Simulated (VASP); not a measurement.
The system is SrCl2.

```
CELL_PARAMETERS angstrom
4.40725 0.00000 0.00000
-2.20362 3.81679 0.00000
0.00000 0.00000 5.59607
ATOMIC_POSITIONS crystal
Sr 0.00000 0.00000 0.00000
Cl 0.33333 0.66667 0.24870
Cl 0.66667 0.33333 0.75130
```

Program: VASP 6.6.1. Alike in all runs: task single point; no spin polarisation; cell as given; cutoff (eV) 500.

Problem. Order these runs on this cell by their pressure, lowest first.
A. level LDA; potentials or basis VASP PAW LDA potentials, release 64 (Sr_sv, Cl); k mesh 3 × 3 × 2; smearing gaussian 0.01 eV
B. level PBE; potentials or basis VASP PAW PBE potentials, release 64 (Sr_sv, Cl); k mesh 3 × 3 × 2; smearing gaussian 0.01 eV
C. level PBEsol; potentials or basis VASP PAW PBE potentials, release 64 (Sr_sv, Cl); k mesh 6 × 6 × 4; smearing methfessel-paxton 0.001 eV

Solution. A (-1.8 GPa), C (-0.3 GPa), B (1.3 GPa).

Caveats: some runs use coarse meshes; the PAW data sets were made with another functional, which shifts forces and pressure a little (at least some runs).

Wall times with 3 atoms in the input: LDA single point, 4.5 s; PBE single point, 5.6 s; PBEsol single point, 17 s. They ran on one MPI rank of AMD EPYC 9R45 (Zen 5). Launch command: `mpirun -np 1 vasp_std > vasp.out`. Each time covers all that its run computed. The hosts were shared with other jobs, which can slow a run.
